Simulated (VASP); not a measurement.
# Ta3Si (R-3) in VASP: further runs

Runs on Ta3Si. Level: PBE. Tasks: single point.

Everything below comes from runs of VASP 6.6.1. Logs are shortened: lines on timing, memory, paths and dates and some standing lists are left out, and cuts for length are marked.

**1. The cell of the first run**

Symmetry: R-3, No. 148, trigonal system. Conventional cell: a = 5.575 Å, b = 5.575 Å, c = 15.527 Å, α = 90.00°, β = 90.00°, γ = 120.00°. Ta (site symmetry 1) has 2 Si at 2.25 Å within 3.0 Å. Si (site symmetry 3) has 6 Ta at 2.25 Å within 3.0 Å.

**2. Single point, PBE**

File INCAR:

```
PREC = Accurate ; ENCUT = 520
EDIFF = 1E-6 ; ISMEAR = 0
SIGMA = 0.1 ; LREAL = F
LASPH = T ; NELM = 100
ALGO = Normal ; ISIF = 2
LWAVE = F ; LCHARG = T
GGA = PE ; LELF = T
LVHAR = T ; NBANDS = 47
```

File KPOINTS:

```
regular mesh
0
Gamma
  6 6 6
```

File POSCAR:

```
Ta3Si
1.0
    2.7874618823      1.6093418681      5.1755556506
   -2.7874618823      1.6093418681      5.1755556506
    0.0000000000     -3.2186837363      5.1755556506
Ta Si
6 2
Direct
    0.0820000000      0.4153000000      0.7487000000
    0.7487000000      0.0820000000      0.4153000000
    0.4153000000      0.7487000000      0.0820000000
    0.9180000000      0.5847000000      0.2513000000
    0.2513000000      0.9180000000      0.5847000000
    0.5847000000      0.2513000000      0.9180000000
    0.3333000000      0.3333000000      0.3333000000
    0.6667000000      0.6667000000      0.6667000000
```

Potentials or basis: VASP PAW PBE potentials, release 64 (Ta_pv, Si).

The run is started by

```sh
> cat potpaw_PBE.64/Ta_pv/POTCAR potpaw_PBE.64/Si/POTCAR > POTCAR
> mpirun -np 1 vasp_std > vasp.out
```

OUTCAR:

```text
PREC = Accurate
   ENCUT = 520
   EDIFF = 1E-6
   ISMEAR = 0
   LREAL = F
   LASPH = T
   NELM = 100
   ISIF = 2
   GGA = PE

 ion  position               nearest neighbor table
   1  0.082  0.415  0.749-   8 2.25   7 2.25   5 3.15   6 3.15   4 3.15   3 3.22   2 3.22   3 3.22
                             2 3.22   2 3.22   3 3.22   4 3.22   6 3.22   5 3.22
   2  0.749  0.082  0.415-   8 2.25   7 2.25   4 3.15   6 3.15   5 3.15   3 3.22   1 3.22   3 3.22
                             1 3.22   1 3.22   3 3.22   5 3.22   4 3.22   6 3.22
   3  0.415  0.749  0.082-   8 2.25   7 2.25   4 3.15   5 3.15   6 3.15   1 3.22   2 3.22   2 3.22
                             1 3.22   1 3.22   2 3.22   6 3.22   4 3.22   5 3.22
   4  0.918  0.585  0.251-   7 2.25   8 2.25   2 3.15   3 3.15   1 3.15   6 3.22   5 3.22   6 3.22
                             5 3.22   5 3.22   6 3.22   1 3.22   3 3.22   2 3.22
   5  0.251  0.918  0.585-   7 2.25   8 2.25   1 3.15   3 3.15   2 3.15   6 3.22   4 3.22   6 3.22
                             4 3.22   4 3.22   6 3.22   2 3.22   1 3.22   3 3.22
   6  0.585  0.251  0.918-   7 2.25   8 2.25   1 3.15   2 3.15   3 3.15   5 3.22   4 3.22   5 3.22
                             4 3.22   5 3.22   4 3.22   3 3.22   1 3.22   2 3.22
   7  0.333  0.333  0.333-   4 2.25   5 2.25   6 2.25   2 2.25   3 2.25   1 2.25
   8  0.667  0.667  0.667-   1 2.25   2 2.25   3 2.25   5 2.25   6 2.25   4 2.25

  LATTYP: Found a trigonal (rhomboedric) cell.
 ALAT       =     6.0947765575
 COS(alpha) =     0.5816572054

  Lattice vectors:

 A1 = (   2.7874618823,   1.6093418681,   5.1755556506)
 A2 = (  -2.7874618823,   1.6093418681,   5.1755556506)
 A3 = (   0.0000000000,  -3.2186837363,   5.1755556506)

Analysis of symmetry for initial positions (statically):
=====================================================================
 Subroutine PRICEL returns:
 Original cell was already a primitive cell.

 Routine SETGRP: Setting up the symmetry group for a
 trigonal (rhombohedral) supercell.

 Subroutine GETGRP returns: Found  6 space group operations
 (whereof  6 operations were pure point group operations)
 out of a pool of 12 trial point group operations.

The static configuration has the point symmetry S_6 .

Analysis of symmetry for dynamics (positions and initial velocities):
=====================================================================
 Subroutine PRICEL returns:
 Original cell was already a primitive cell.

 Routine SETGRP: Setting up the symmetry group for a
 trigonal (rhombohedral) supercell.

 Subroutine GETGRP returns: Found  6 space group operations
 (whereof  6 operations were pure point group operations)
 out of a pool of 12 trial point group operations.

The dynamic configuration has the point symmetry S_6 .

 Subroutine INISYM returns: Found  6 space group operations
 (whereof  6 operations are pure point group operations),
 and found     1 'primitive' translations

----------------------------------------------------------------------------------------

                                     Primitive cell

  volume of cell :     139.3046

  direct lattice vectors                    reciprocal lattice vectors
     2.787461882  1.609341868  5.175555651     0.179374650  0.103562003  0.064405323
    -2.787461882  1.609341868  5.175555651    -0.179374650  0.103562003  0.064405323
     0.000000000 -3.218683736  5.175555651     0.000000000 -0.207124005  0.064405323

  length of vectors
     6.094776558  6.094776558  6.094776558     0.216906429  0.216906429  0.216906429

  position of ions in fractional coordinates (direct lattice)
     0.082000000  0.415300000  0.748700000
     0.748700000  0.082000000  0.415300000
     0.415300000  0.748700000  0.082000000
     0.918000000  0.584700000  0.251300000
     0.251300000  0.918000000  0.584700000
     0.584700000  0.251300000  0.918000000
     0.333300000  0.333300000  0.333300000
     0.666700000  0.666700000  0.666700000

  ion indices of the primitive-cell ions
   primitive index   ion index
                 1           1
                 2           2
                 3           3
                 4           4
                 5           5
                 6           6
                 7           7
                 8           8

----------------------------------------------------------------------------------------

 KPOINTS: regular mesh

Automatic generation of k-mesh.
 Grid dimensions read from file:
 generate k-points for:    6    6    6

 Generating k-lattice:

  Cartesian coordinates                     Fractional coordinates (reciprocal lattice)
     0.029895775  0.017260334  0.010734220     0.166666667 -0.000000000 -0.000000000
    -0.029895775  0.017260334  0.010734220    -0.000000000  0.166666667 -0.000000000
     0.000000000 -0.034520668  0.010734220     0.000000000  0.000000000  0.166666667

  Length of vectors
     0.036151072  0.036151072  0.036151072

  Shift w.r.t. Gamma in fractional coordinates (k-lattice)
     0.000000000  0.000000000  0.000000000

 Subroutine IBZKPT returns following result:
 ===========================================

 Found     40 irreducible k-points:

 Following reciprocal coordinates:
            Coordinates               Weight
  0.000000  0.000000  0.000000      1.000000
  0.166667  0.000000  0.000000      6.000000
  0.333333 -0.000000  0.000000      6.000000
  0.500000 -0.000000  0.000000      3.000000
  0.166667  0.166667  0.000000      6.000000
  0.333333  0.166667  0.000000      6.000000
[... 16 lines left out ...]
  0.333333  0.333333  0.166667      6.000000
  0.500000  0.333333  0.166667      6.000000
 [... further k-points ...]
   k-points           NKPTS =     40   k-points in BZ     NKDIM =     40   number of bands    NBANDS=     47
   number of dos      NEDOS =    301   number of ions     NIONS =      8
   total plane-waves  NPLWV = 110592
   dimension x,y,z NGX =    48 NGY =   48 NGZ =   48
   dimension x,y,z NGXF=    96 NGYF=   96 NGZF=   96
   ions per type =               6   2
   NGX,Y,Z   is equivalent  to a cutoff of  13.09, 13.09, 13.09 a.u.
   NGXF,Y,Z  is equivalent  to a cutoff of  26.19, 26.19, 26.19 a.u.
 SYSTEM =  unknown system
   PREC   = accura    normal or accurate (medium, high low for compatibility)
   ISTART =      0    job   : 0-new  1-cont  2-samecut
   ICHARG =      2    charge: 1-file 2-atom 10-const
   ISPIN  =      1    spin polarized calculation?
   LNONCOLLINEAR =      F non collinear calculations
   LSORBIT =      F    spin-orbit coupling
   LASPH  =      T    aspherical Exc in radial PAW
   ENCUT  =  520.0 eV  38.22 Ry    6.18 a.u.  11.33 11.33 11.33*2*pi/ulx,y,z
   NELM   =    100;   NELMIN=  2; NELMDL= -5     # of ELM steps
   EDIFF  = 0.1E-05   stopping-criterion for ELM
   LREAL  =      F    real-space projection
   EDIFFG = 0.1E-04   stopping-criterion for IOM
   NSW    =      0    number of steps for IOM
   IBRION =     -1    ionic relax: 0-MD 1-quasi-New 2-CG
   NFREE  =      0    steps in history (QN), initial steepest desc. (CG)
   ISIF   =      2    stress and relaxation
   ISYM   =      2    0-nonsym 1-usesym 2-fastsym
   POTIM  = 0.5000    time-step for ionic-motion
   TEBEG  =    0.0;   TEEND  =   0.0 temperature during run
   PSTRESS=    0.0 pullay stress
   NELECT =      74.0000    total number of electrons
   NUPDOWN=      -1.0000    fix difference up-down
   EMIN   =  10.00;   EMAX   =-10.00  energy-range for DOS
   EFERMI =   0.00;   METHOD = LEGACY
   ISMEAR =     0;   SIGMA  =   0.10  broadening in eV -4-tet -1-fermi 0-gaus
   EFERMI_NEDOS =   21; number of points for ismear=-14 and -15
   IALGO  =     38    algorithm
   IMIX   =      4    mixing-type and parameters
     AMIX     =   0.40;   BMIX     =  1.00
     AMIX_MAG =   1.60;   BMIX_MAG =  1.00
  volume/ion in A,a.u.               =      17.41       117.51
  Fermi-wavevector in a.u.,A,eV,Ry     =   1.325858  2.505508 23.917663  1.757899
  Thomas-Fermi vector in A             =   2.455287
   LORBIT       =      0    0 simple, 1 ext, 2 COOP (PROOUT), +10 PAW based schemes
   GGA     = PE    functional components
   LHFCALC =     F    Hartree Fock is set to
   AEXX    =    0.0000 exact exchange contribution
   IVDW    =     0    specifies the selected vdW correction
   LEPSILON=     F    determine dielectric tensor
   LRPA    =     F    only Hartree local field effects (RPA)
 non-spin polarized calculation
 Gauss-broadening in eV      SIGMA  =   0.10
  energy-cutoff  :      520.00
  volume of cell :      139.30
 maximum number of plane-waves:      3781
 NGX is ok and might be reduce to    48
   NGX = 23   NGY = 23   NGZ = 23

 number of electron      74.0000003 magnetization

 Free energy of the ion-electron system (eV)
  ---------------------------------------------------
  ext. energy  EPLUGINS =         0.00000000
  ---------------------------------------------------
  free energy    TOTEN  =       -74.34438306 eV

  energy without entropy =      -74.31642106  energy(sigma->0) =      -74.33040206

 E-fermi :   6.1371     XC(G=0): -12.0814

 val. band max:        6.1214829396   @ k =   0.3333  -0.1667  -0.3333
 cond. band min:       6.1489405049   @ k =   0.5000   0.5000   0.3333
 fundamental gap:      0.0274575653
 Fermi energy:         6.1371498112

 k-point     1 :       0.0000    0.0000    0.0000
  band No.  band energies     occupation
      1     -28.4035      2.00000
      2     -28.2660      2.00000
      3     -28.2660      2.00000
      4     -28.2120      2.00000
      5     -28.1537      2.00000
      6     -28.1537      2.00000
[... 39 lines left out ...]
     46       9.0407      0.00000
     47       9.1690      0.00000

 k-point     2 :       0.1667    0.0000    0.0000
  band No.  band energies     occupation
      1     -28.3879      2.00000
      2     -28.3080      2.00000
      3     -28.2798      2.00000
      4     -28.1920      2.00000
      5     -28.1728      2.00000
      6     -28.1432      2.00000
[... 39 lines left out ...]
     46       9.2542      0.00000
     47       9.3991      0.00000

 k-point     3 :       0.3333   -0.0000    0.0000
  band No.  band energies     occupation
      1     -28.3647      2.00000
      2     -28.3233      2.00000
      3     -28.3023      2.00000
      4     -28.2011      2.00000
      5     -28.1521      2.00000
      6     -28.0748      2.00000
[... 39 lines left out ...]
     46       9.4569      0.00000
     47       9.6512      0.00000

 k-point     4 :       0.5000   -0.0000    0.0000
  band No.  band energies     occupation
      1     -28.3691      2.00000
      2     -28.3234      2.00000
      3     -28.2844      2.00000
      4     -28.1952      2.00000
      5     -28.1048      2.00000
      6     -28.0743      2.00000
[... 939 lines left out ...]
     46       9.6455      0.00000
     47       9.6820      0.00000

 k-point    23 :       0.3333    0.3333    0.1667
  band No.  band energies     occupation
      1     -28.3271      2.00000
      2     -28.2945      2.00000
      3     -28.2538      2.00000
      4     -28.1829      2.00000
      5     -28.1426      2.00000
      6     -28.1180      2.00000
[... 39 lines left out ...]
     46       9.3562      0.00000
     47       9.5435      0.00000

 k-point    24 :       0.5000    0.3333    0.1667
  band No.  band energies     occupation
      1     -28.3271      2.00000
      2     -28.2986      2.00000
      3     -28.2412      2.00000
      4     -28.1690      2.00000
      5     -28.1501      2.00000
      6     -28.1096      2.00000
[... 39 lines left out ...]
     46       9.2540      0.00000
     47       9.4532      0.00000

 [... further k-points ...]

------------------------ aborting loop because EDIFF is reached ----------------------------------------

  FORCE on cell =-STRESS in cart. coord.  units (eV):
  Direction    XX          YY          ZZ          XY          YZ          ZX
  --------------------------------------------------------------------------------------
  -------------------------------------------------------------------------------------
  Total       24.9997616     24.9997616     23.1056755      0.0000000     -0.0000000      0.0000000
  in kB      287.5285464    287.5285464    265.7441856      0.0000001     -0.0000000      0.0000000
  external PRESSURE =     280.2670928 kB  Pullay stress =       0.0000000 kB

 VOLUME and BASIS-vectors are now :
 -----------------------------------------------------------------------------
  energy-cutoff  :      520.00
  volume of cell :      139.30
      direct lattice vectors                 reciprocal lattice vectors
     2.787461882  1.609341868  5.175555651     0.179374650  0.103562003  0.064405323
    -2.787461882  1.609341868  5.175555651    -0.179374650  0.103562003  0.064405323
     0.000000000 -3.218683736  5.175555651     0.000000000 -0.207124005  0.064405323

 POSITION                                       TOTAL-FORCE (eV/Angst)
 -----------------------------------------------------------------------------------
     -0.92906     -1.60950      6.44874         1.353987     -2.502626      5.405516
      1.85840      0.00016      6.44874         1.490344      2.423901      5.405516
     -0.92934      1.60934      6.44874        -2.844332      0.078726      5.405516
      0.92906      1.60950      9.07792        -1.353987      2.502626     -5.405516
     -1.85840     -0.00016      9.07792        -1.490344     -2.423901     -5.405516
      0.92934     -1.60934      9.07792         2.844332     -0.078726     -5.405516
      0.00000     -0.00000      5.17504         0.000000     -0.000000      0.082950
      0.00000     -0.00000     10.35163         0.000000      0.000000     -0.082950
 -----------------------------------------------------------------------------------
    total drift:                               -0.000000     -0.000000      0.000000

  FREE ENERGIE OF THE ION-ELECTRON SYSTEM (eV)
  ---------------------------------------------------
  free  energy   TOTEN  =       -74.3443830620 eV

  energy  without entropy=      -74.3164210614  energy(sigma->0) =      -74.33040206
```

Run time: 5.3 min. Hardware: 1 thread of Intel Xeon Platinum 8375C at 2.90GHz (Ice Lake), shared host; peak memory 0.43 GiB.

What came out:

```
Free energy            : -74.3444 eV
Pressure               : 28.0 GPa
Largest force          : 6.109 eV/Å
Band gap on the k mesh : zero (band 37 reaches 6.30 eV, above the bottom of band 38 at 5.87 eV)
```

Forces on the atoms (eV/Å):
```
Ta   1.354 -2.503  5.406
Ta   1.490  2.424  5.406
Ta  -2.844  0.079  5.406
Ta  -1.354  2.503 -5.406
Ta  -1.490 -2.424 -5.406
Ta   2.844 -0.079 -5.406
Si   0.000  0.000  0.083
Si   0.000  0.000 -0.083
```

Caveat: spin-orbit coupling is left out, which moves the levels of the heavy elements; forces of over 1 eV/Å act on the atoms, so gaps and moduli don't describe the material at rest.

(Continued in part 2 of 2.)
